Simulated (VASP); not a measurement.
Wanted: the native input for a VASP 6.6.1 run.

- Task: relaxation of cell and atoms
- Functional: r2SCAN
- Potentials or basis: VASP PAW PBE potentials, release 64 (Hg, Te)
- Cutoff: 600 eV
- k mesh: 9 × 9 × 9
- Occupations: fermi-dirac, width 0.1 eV
- Spin: no spin polarisation
- Dipole correction: no
- Further INCAR settings: ALGO = Normal; EDIFF = 1e-07; IBRION = 2; EDIFFG = -0.01; NSW = 80; ISIF = 3

HgTe:

```
Hg Te
1.0
     0.00000    3.18000    3.18000
     3.18000    0.00000    3.18000
     3.18000    3.18000    0.00000
Hg Te
1 1
Direct
  0.00000 0.00000 0.00000
  0.50000 0.50000 0.50000
```

One way to write it, as run:

POSCAR

```
HgTe
1.0
    0.0000000000      3.1800000000      3.1800000000
    3.1800000000      0.0000000000      3.1800000000
    3.1800000000      3.1800000000      0.0000000000
Hg Te
1 1
Direct
    0.0000000000      0.0000000000      0.0000000000
    0.5000000000      0.5000000000      0.5000000000
```

INCAR.step1

```
ALGO = Normal ; EDIFF = 1E-4
ENCUT = 600 ; GGA = PE
ISMEAR = -1 ; LASPH = T
LCHARG = F ; LREAL = F
LWAVE = T ; NELM = 60
PREC = Accurate ; SIGMA = 0.1
```

INCAR.step2

```
ALGO = Normal ; EDIFF = 1E-7
EDIFFG = -0.01 ; ENCUT = 600
IBRION = 2 ; ISIF = 3
ISMEAR = -1 ; ISTART = 1
LASPH = T ; LCHARG = F
LMIXTAU = T ; LREAL = F
LWAVE = F ; METAGGA = R2SCAN
NELM = 60 ; NSW = 80
PREC = Accurate ; SIGMA = 0.1
```

KPOINTS

```
k-points
0
Gamma
  9 9 9
```

Potentials or basis: VASP PAW PBE potentials, release 64 (Hg, Te).

The run is started by

```bash
$ cat potpaw_PBE.64/Hg/POTCAR potpaw_PBE.64/Te/POTCAR > POTCAR
$ cp INCAR.step1 INCAR
$ mpirun -np 1 vasp_std > vasp.out
$ cp INCAR.step2 INCAR
$ mpirun -np 1 vasp_std > vasp.out
```

Results of the run:

```yaml
Relaxed_volume: 28.37 Å³/atom
Relaxed_cell: a = 4.313 Å, b = 4.313 Å, c = 4.313 Å, α = 60.00°, β = 60.00°, γ = 60.00°
Space_group_after_relaxing_to_0.1_Å: Fm-3m (No. 225)
Energy_gained_by_relaxing: 63.7 meV/atom
Ionic_steps: 3
Pressure_after_relaxing: 0.0 GPa
Band_gap_on_the_k_mesh: zero (bands 9 and 10 overlap by 2.56 eV)
```

Caveat: the PAW data sets were made with another functional, which shifts forces and pressure a little; spin-orbit coupling is left out, which moves the levels of the heavy elements.

It took 2.6 min on 1 thread of Intel(R) Xeon(R) 6975P-C (Granite Rapids) (shared host), peak memory 0.24 GiB.
